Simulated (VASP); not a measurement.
# WSe2 in VASP: single point with PBEsol

Aim: the single point of WSe2 with PBEsol.

Program: VASP 6.6.1. These are calculated values, not measurements. Logs are shortened: lines on timing, memory, paths and dates and some standing lists are left out, and cuts for length are marked.

### Step 1. The cell of the first run

The cell holds a slab with vacuum, 6 atoms: a = 3.418 Å, b = 3.308 Å, c = 23.983 Å, α = 90.00°, β = 90.00°, γ = 121.10°.

### Step 2. Single point, PBEsol (strain +0.0450 x Voigt [1, 0, 0, 0, 0, 0])

Contents of INCAR:

```
PREC = Accurate ; ENCUT = 520
EDIFF = 1E-7 ; ISMEAR = 0
SIGMA = 0.05 ; LREAL = False
LASPH = True ; NELM = 60
ALGO = Normal ; ISIF = 2
LWAVE = False ; LCHARG = False
GGA = PS ; NBANDS = 35
```

Contents of KPOINTS:

```
regular mesh
0
Gamma
  12 12 2
```

Contents of POSCAR:

```
WSe2
1.0
    3.4177917005      0.0000000000      0.0000000000
   -1.7088958502      2.8324348684      0.0000000000
    0.0000000000      0.0000000000     23.9834862109
W Se
2 4
Direct
    0.6666666667      0.3333333333      0.1376486583
    0.3333333333      0.6666666667      0.8623513417
    0.3333333333      0.6666666667      0.2073654518
    0.6666666667      0.3333333333      0.9321646899
    0.3333333333      0.6666666667      0.0678353101
    0.6666666667      0.3333333333      0.7926345482
```

Potentials or basis: VASP PAW PBE potentials, release 64 (W_sv, Se).

Started as:

```
$ cat potpaw_PBE.64/W_sv/POTCAR potpaw_PBE.64/Se/POTCAR > POTCAR
$ mpirun -np 1 vasp_std > vasp.out
```

OUTCAR:

```text
PREC = Accurate
   ENCUT = 520
   EDIFF = 1E-7
   ISMEAR = 0
   LREAL = False
   LASPH = True
   NELM = 60
   ISIF = 2
   GGA = PS

 ion  position               nearest neighbor table
   1  0.667  0.333  0.138-   3 2.52   5 2.52   3 2.57   3 2.57   5 2.57   5 2.57
   2  0.333  0.667  0.862-   6 2.52   4 2.52   6 2.57   6 2.57   4 2.57   4 2.57
   3  0.333  0.667  0.207-   1 2.52   1 2.57   1 2.57
   4  0.667  0.333  0.932-   2 2.52   2 2.57   2 2.57
   5  0.333  0.667  0.068-   1 2.52   1 2.57   1 2.57
   6  0.667  0.333  0.793-   2 2.52   2 2.57   2 2.57

  Warning from LATTYP: Monoclinic adjustment (A1->A3, A2->A1, A3->A2)!
  LATTYP: Found a base centered orthorhombic cell.
 ALAT       =     3.4177917005
 B/A-ratio  =     1.6574648876
 C/A-ratio  =     7.0172463136

  Lattice vectors:

 A1 = (   1.7088958502,  -2.8324348684,   0.0000000000)
 A2 = (   1.7088958503,   2.8324348684,   0.0000000000)
 A3 = (   0.0000000000,   0.0000000000,  23.9834862109)

Analysis of symmetry for initial positions (statically):
=====================================================================
 Subroutine PRICEL returns:
 Original cell was already a primitive cell.

 Routine SETGRP: Setting up the symmetry group for a
 base centered orthorhombic supercell.

 Subroutine GETGRP returns: Found  4 space group operations
 (whereof  4 operations were pure point group operations)
 out of a pool of  8 trial point group operations.

The static configuration has the point symmetry C_2h.

Analysis of symmetry for dynamics (positions and initial velocities):
=====================================================================
 Subroutine PRICEL returns:
 Original cell was already a primitive cell.

 Routine SETGRP: Setting up the symmetry group for a
 base centered orthorhombic supercell.

 Subroutine GETGRP returns: Found  4 space group operations
 (whereof  4 operations were pure point group operations)
 out of a pool of  8 trial point group operations.

The dynamic configuration has the point symmetry C_2h.

 Subroutine INISYM returns: Found  4 space group operations
 (whereof  4 operations are pure point group operations),
 and found     1 'primitive' translations

----------------------------------------------------------------------------------------

                                     Primitive cell

  volume of cell :     232.1763

  direct lattice vectors                    reciprocal lattice vectors
     3.417791701  0.000000000  0.000000000     0.292586584  0.176526566  0.000000000
    -1.708895850  2.832434868  0.000000000     0.000000000  0.353053131  0.000000000
     0.000000000  0.000000000 23.983486211     0.000000000  0.000000000  0.041695356

  length of vectors
     3.417791701  3.308022417 23.983486211     0.341714117  0.353053131  0.041695356

  position of ions in fractional coordinates (direct lattice)
     0.666666667  0.333333333  0.137648658
     0.333333333  0.666666667  0.862351342
     0.333333333  0.666666667  0.207365452
     0.666666667  0.333333333  0.932164690
     0.333333333  0.666666667  0.067835310
     0.666666667  0.333333333  0.792634548

  ion indices of the primitive-cell ions
   primitive index   ion index
                 1           1
                 2           2
                 3           3
                 4           4
                 5           5
                 6           6

----------------------------------------------------------------------------------------

 KPOINTS: regular mesh

Automatic generation of k-mesh.
 Grid dimensions read from file:
 generate k-points for:   12   12    2

 Generating k-lattice:

  Cartesian coordinates                     Fractional coordinates (reciprocal lattice)
     0.024382215  0.014710547  0.000000000     0.083333333 -0.000000000  0.000000000
     0.000000000  0.029421094  0.000000000     0.000000000  0.083333333  0.000000000
     0.000000000  0.000000000  0.020847678     0.000000000  0.000000000  0.500000000

  Length of vectors
     0.028476176  0.029421094  0.020847678

  Shift w.r.t. Gamma in fractional coordinates (k-lattice)
     0.000000000  0.000000000  0.000000000

 Subroutine IBZKPT returns following result:
 ===========================================

 Found     86 irreducible k-points:

 Following reciprocal coordinates:
            Coordinates               Weight
  0.000000  0.000000  0.000000      1.000000
  0.083333  0.000000  0.000000      4.000000
  0.166667  0.000000  0.000000      4.000000
  0.250000  0.000000  0.000000      4.000000
  0.333333  0.000000  0.000000      4.000000
  0.416667  0.000000  0.000000      4.000000
[... 16 lines left out ...]
  0.333333  0.166667  0.000000      4.000000
  0.416667  0.166667  0.000000      4.000000
 [... further k-points ...]
   k-points           NKPTS =     86   k-points in BZ     NKDIM =     86   number of bands    NBANDS=     35
   number of dos      NEDOS =    301   number of ions     NIONS =      6
   total plane-waves  NPLWV = 141120
   dimension x,y,z NGX =    28 NGY =   28 NGZ =  180
   dimension x,y,z NGXF=    56 NGYF=   56 NGZF=  360
   ions per type =               2   4
   NGX,Y,Z   is equivalent  to a cutoff of  13.62, 14.07, 12.48 a.u.
   NGXF,Y,Z  is equivalent  to a cutoff of  27.24, 28.14, 24.95 a.u.
 SYSTEM =  unknown system
   PREC   = accura    normal or accurate (medium, high low for compatibility)
   ISTART =      0    job   : 0-new  1-cont  2-samecut
   ICHARG =      2    charge: 1-file 2-atom 10-const
   ISPIN  =      1    spin polarized calculation?
   LNONCOLLINEAR =      F non collinear calculations
   LSORBIT =      F    spin-orbit coupling
   LASPH  =      T    aspherical Exc in radial PAW
   ENCUT  =  520.0 eV  38.22 Ry    6.18 a.u.   6.35  6.15 44.59*2*pi/ulx,y,z
   NELM   =     60;   NELMIN=  2; NELMDL= -5     # of ELM steps
   EDIFF  = 0.1E-06   stopping-criterion for ELM
   LREAL  =      F    real-space projection
   EDIFFG = 0.1E-05   stopping-criterion for IOM
   NSW    =      0    number of steps for IOM
   IBRION =     -1    ionic relax: 0-MD 1-quasi-New 2-CG
   NFREE  =      0    steps in history (QN), initial steepest desc. (CG)
   ISIF   =      2    stress and relaxation
   ISYM   =      2    0-nonsym 1-usesym 2-fastsym
   POTIM  = 0.5000    time-step for ionic-motion
   TEBEG  =    0.0;   TEEND  =   0.0 temperature during run
   PSTRESS=    0.0 pullay stress
   NELECT =      52.0000    total number of electrons
   NUPDOWN=      -1.0000    fix difference up-down
   EMIN   =  10.00;   EMAX   =-10.00  energy-range for DOS
   EFERMI =   0.00;   METHOD = LEGACY
   ISMEAR =     0;   SIGMA  =   0.05  broadening in eV -4-tet -1-fermi 0-gaus
   EFERMI_NEDOS =   21; number of points for ismear=-14 and -15
   IALGO  =     38    algorithm
   IMIX   =      4    mixing-type and parameters
     AMIX     =   0.40;   BMIX     =  1.00
     AMIX_MAG =   1.60;   BMIX_MAG =  1.00
  volume/ion in A,a.u.               =      38.70       261.13
  Fermi-wavevector in a.u.,A,eV,Ry     =   0.994191  1.878749 13.448223  0.988417
  Thomas-Fermi vector in A             =   2.126125
   LORBIT       =      0    0 simple, 1 ext, 2 COOP (PROOUT), +10 PAW based schemes
   GGA     = PS    functional components
   LHFCALC =     F    Hartree Fock is set to
   AEXX    =    0.0000 exact exchange contribution
   IVDW    =     0    specifies the selected vdW correction
   LEPSILON=     F    determine dielectric tensor
   LRPA    =     F    only Hartree local field effects (RPA)
 non-spin polarized calculation
 Gauss-broadening in eV      SIGMA  =   0.05
  energy-cutoff  :      520.00
  volume of cell :      232.18
 maximum number of plane-waves:      6344
 NGX is ok and might be reduce to    28

 number of electron      52.0000006 magnetization

 Free energy of the ion-electron system (eV)
  ---------------------------------------------------
  ext. energy  EPLUGINS =         0.00000000
  ---------------------------------------------------
  free energy    TOTEN  =       -46.35953527 eV

  energy without entropy =      -46.35953527  energy(sigma->0) =      -46.35953527

 E-fermi :   0.9493     XC(G=0):  -6.2341

 val. band max:        0.7278211233   @ k =   0.0000   0.0000   0.5000
 cond. band min:       2.0403564094   @ k =   0.3333   0.3333   0.0000
 fundamental gap:      1.3125352861
 Fermi energy:         0.9492638754

 k-point     1 :       0.0000    0.0000    0.0000
  band No.  band energies     occupation
      1     -73.4672      2.00000
      2     -73.4672      2.00000
      3     -37.6760      2.00000
      4     -37.6760      2.00000
      5     -37.6140      2.00000
      6     -37.6140      2.00000
[... 27 lines left out ...]
     34       3.8219      0.00000
     35       4.8470      0.00000

 k-point     2 :       0.0833    0.0000    0.0000
  band No.  band energies     occupation
      1     -73.4667      2.00000
      2     -73.4667      2.00000
      3     -37.6737      2.00000
      4     -37.6737      2.00000
      5     -37.6235      2.00000
      6     -37.6235      2.00000
[... 27 lines left out ...]
     34       3.7279      0.00000
     35       5.2705      0.00000

 k-point     3 :       0.1667    0.0000    0.0000
  band No.  band energies     occupation
      1     -73.4653      2.00000
      2     -73.4653      2.00000
      3     -37.6672      2.00000
      4     -37.6672      2.00000
      5     -37.6526      2.00000
      6     -37.6526      2.00000
[... 27 lines left out ...]
     34       4.1034      0.00000
     35       5.7648      0.00000
[... 723 lines left out ...]
 k-point    23 :       0.3333    0.1667    0.0000
  band No.  band energies     occupation
      1     -73.4591      2.00000
      2     -73.4591      2.00000
      3     -37.7640      2.00000
      4     -37.7640      2.00000
      5     -37.6424      2.00000
      6     -37.6424      2.00000
[... 27 lines left out ...]
     34       5.1383      0.00000
     35       5.7864      0.00000

 k-point    24 :       0.4167    0.1667    0.0000
  band No.  band energies     occupation
      1     -73.4589      2.00000
      2     -73.4589      2.00000
      3     -37.7712      2.00000
      4     -37.7712      2.00000
      5     -37.6437      2.00000
      6     -37.6437      2.00000
[... 27 lines left out ...]
     34       4.9792      0.00000
     35       5.5634      0.00000

 [... further k-points ...]
[... 5 lines left out ...]
  --------------------------------------------------------------------------------------
  -------------------------------------------------------------------------------------
  Total       -6.9532799     -1.8746846     -2.7308555     -0.0000000     -0.0199864     -0.0000000
  in kB      -47.9824542    -12.9366244    -18.8447973     -0.0000000     -0.1379200     -0.0000000
  external PRESSURE =     -26.5879587 kB  Pullay stress =       0.0000000 kB

 VOLUME and BASIS-vectors are now :
 -----------------------------------------------------------------------------
  energy-cutoff  :      520.00
  volume of cell :      232.18
      direct lattice vectors                 reciprocal lattice vectors
     3.417791701  0.000000000  0.000000000     0.292586584  0.176526566  0.000000000
    -1.708895850  2.832434868  0.000000000     0.000000000  0.353053131  0.000000000
     0.000000000  0.000000000 23.983486211     0.000000000  0.000000000  0.041695356

 POSITION                                       TOTAL-FORCE (eV/Angst)
 -----------------------------------------------------------------------------------
      1.70890      0.94414      3.30129         0.000000      0.291959      0.001070
     -0.00000      1.88829     20.68219        -0.000000     -0.291959     -0.001070
     -0.00000      1.88829      4.97335        -0.000000     -0.147877     -0.402343
      1.70890      0.94414     22.35656         0.000000      0.146861     -0.394705
     -0.00000      1.88829      1.62693        -0.000000     -0.146861      0.394705
      1.70890      0.94414     19.01014         0.000000      0.147877      0.402343
 -----------------------------------------------------------------------------------
    total drift:                                0.000000     -0.000000     -0.000000

  FREE ENERGIE OF THE ION-ELECTRON SYSTEM (eV)
  ---------------------------------------------------
  free  energy   TOTEN  =       -46.3595352658 eV

  energy  without entropy=      -46.3595352658  energy(sigma->0) =      -46.35953527
```

Wall time 24 min (1 thread of Intel Xeon 8259CL, shared host); peak memory 0.77 GiB.

Results:

```yaml
Free_energy: -46.3595 eV
Largest_force: 0.429 eV/Å
Band_gap_on_the_k_mesh: 1.31 eV (least direct gap 1.41 eV)
```

Forces in eV/Å, atoms in the order of the input:
```
W    0.000  0.292  0.001
W    0.000 -0.292 -0.001
Se   0.000 -0.148 -0.402
Se   0.000  0.147 -0.395
Se   0.000 -0.147  0.395
Se   0.000  0.148  0.402
```

Caveat: the cell differs from its parent crystal (strain +0.0450 x Voigt [1, 0, 0, 0, 0, 0]); there is no dipole correction, which matters where the two faces differ; the PAW data sets were made with another functional, which shifts forces and pressure a little; spin-orbit coupling is left out, which moves the levels of the heavy elements.
